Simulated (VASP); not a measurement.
Sr8Ti8O23 (a cell with a defect), 39 atoms in the cell. The cell holds a defect, 39 atoms: a = 7.782 Å, b = 7.782 Å, c = 7.782 Å, α = 90.00°, β = 90.00°, γ = 90.00°. 

```yaml
Program: VASP 6.6.1
Task: single point
Functional: PBEsol
Potentials_or_basis: VASP PAW PBE potentials, release 64 (Sr_sv, Ti_sv, O)
Cutoff: 520 eV
k_mesh: 2 × 2 × 2, shifted
Occupations: gaussian, width 0.02 eV
Spin: no spin polarisation
Dipole_correction: no
Charge: 2
Further_INCAR_settings: LREAL = Auto; ALGO = Normal; EDIFF = 1e-07; NBANDS = 182; NELECT = 312.0
```

Potentials or basis: VASP PAW PBE potentials, release 64 (Sr_sv, Ti_sv, O).

The run is started by

```console
$ cat potpaw_PBE.64/Sr_sv/POTCAR potpaw_PBE.64/Ti_sv/POTCAR potpaw_PBE.64/O/POTCAR > POTCAR
$ mpirun -np 1 vasp_std > vasp.out
```

Hardware: 1 × NVIDIA H100 80GB with 1 thread of AMD EPYC 7R13 Processor (Zen 3), on a shared host.

Problem. How long does it take, and how much memory?

Solution. Wall time 2.2 min on 1 × NVIDIA H100 80GB with 1 thread of AMD EPYC 7R13 Processor (Zen 3), on a shared host, peak memory 1.6 GiB. Counts: scf iterations 20, k points 2.
